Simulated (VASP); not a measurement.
Here is a VASP 6.6.1 calculation.

The input INCAR:

```
PREC = Accurate
ENCUT = 520
EDIFF = 1E-7
ISMEAR = 0
SIGMA = 0.1
LREAL = False
LASPH = True
NELM = 60
ALGO = Normal
ISIF = 2
LWAVE = False
LCHARG = False
GGA = PE
NBANDS = 12
```

File KPOINTS:

```
Automatic mesh
0
Gamma
  9 9 8
```

File POSCAR:

```
Cr
1.0
    2.4973049706      0.0000000000      0.0000000000
   -1.2486524853      2.1627295455      0.0000000000
    0.0000000000      0.0000000000      2.2877652940
Cr
1
Direct
    0.0000000000      0.0000000000      0.0000000000
```

Potentials or basis: VASP PAW PBE potentials, release 64 (Cr_pv).

The run is started by

```bash
$ cat potpaw_PBE.64/Cr_pv/POTCAR > POTCAR
$ mpirun -np 1 vasp_std > vasp.out
```

Question: Estimate the pressure.

Answer: -0.3 GPa.

Question: Predict the band gap on the k mesh.

Answer: Zero (bands 6 and 7 overlap by 0.72 eV).

Caveat: an empty level that is flat over the whole mesh can mark a ghost state of the potentials, or a narrow d or f band; the run has no spin polarisation. Spin polarisation is off, so any magnetic state and its effect on volume and gap are missing.

Time and hardware: the PBE single point behind this took 5.9 s on one MPI rank of Intel Xeon Platinum 8488C (Sapphire Rapids). The machine was shared with other jobs.
